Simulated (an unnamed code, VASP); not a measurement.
# Two plane-wave programs on RbLiCO3

```
Rb Li C O
1.0
     6.84900    0.00000    0.00000
     0.00000    7.16200    0.00000
    -3.67344    0.00000    6.82213
Rb Li C O
4 4 4 12
Cartesian
  3.2401 4.5901 4.5494
  -1.9013 1.0091 5.6838
  -0.0646 2.5719 2.2727
  5.0769 6.1529 1.1383
  -0.1626 4.0938 5.4877
  1.5014 0.5128 4.7455
  3.3381 3.0682 1.3344
  1.6741 6.6492 2.0767
  1.7654 4.7835 0.6174
  3.2469 1.2025 2.7937
  1.4102 2.3785 6.2047
  -0.0713 5.9595 4.0285
  -1.7215 3.7808 6.6441
  3.0603 0.1998 3.5891
  4.8970 3.3812 0.1781
  0.1152 6.9622 3.2330
  1.0268 5.7769 0.3152
  3.9855 2.1959 3.0959
  2.1488 1.3851 6.5069
  -0.8099 4.9661 3.7262
  2.3718 4.7728 1.7642
  2.6405 1.1918 1.6469
  0.8037 2.3892 5.0579
  0.5351 5.9702 5.1753
```

Alike in both runs: task relaxation of the atoms; functional PBE; k mesh 3 × 3 × 3; occupations fermi-dirac, width 0.02 eV; no spin polarisation.

```csv
,VASP,unnamed code
version,VASP 6.6.1,unnamed code
potentials or method,"VASP PAW PBE potentials, release 64 (Rb_sv, Li_sv, C, O)","plane-wave PAW, scalar-relativistic"
plane-wave cutoff (eV),520,420
valence electrons in the cell,136,136
```

|  | VASP | unnamed code | unnamed code less VASP |
| --- | --- | --- | --- |
| gap on the k mesh at the Fermi level, each at its own relaxed structure (eV) | 4.70 | 4.69 | -0.005 |

The unnamed code's warnings: stress scf threshold loose.

Noted on VASP's run: the cutoff is under 1.25 times that of the potentials, so the pressure is a little rough.

Cost of the runs:

- unnamed code: 84 s of wall time on 1 thread of an Intel Xeon Platinum 8488C (Sapphire Rapids), started by `dft run input.yaml --threads 1 --pin off --max-ram 3072MiB --backend cpu --events-out ev --progress --plain --runs-dir out`.

Each time is that of a single run on a host shared with other jobs, which can slow it. The unnamed code's time covers its whole relaxation, of 7 steps. The unnamed code was a development build.
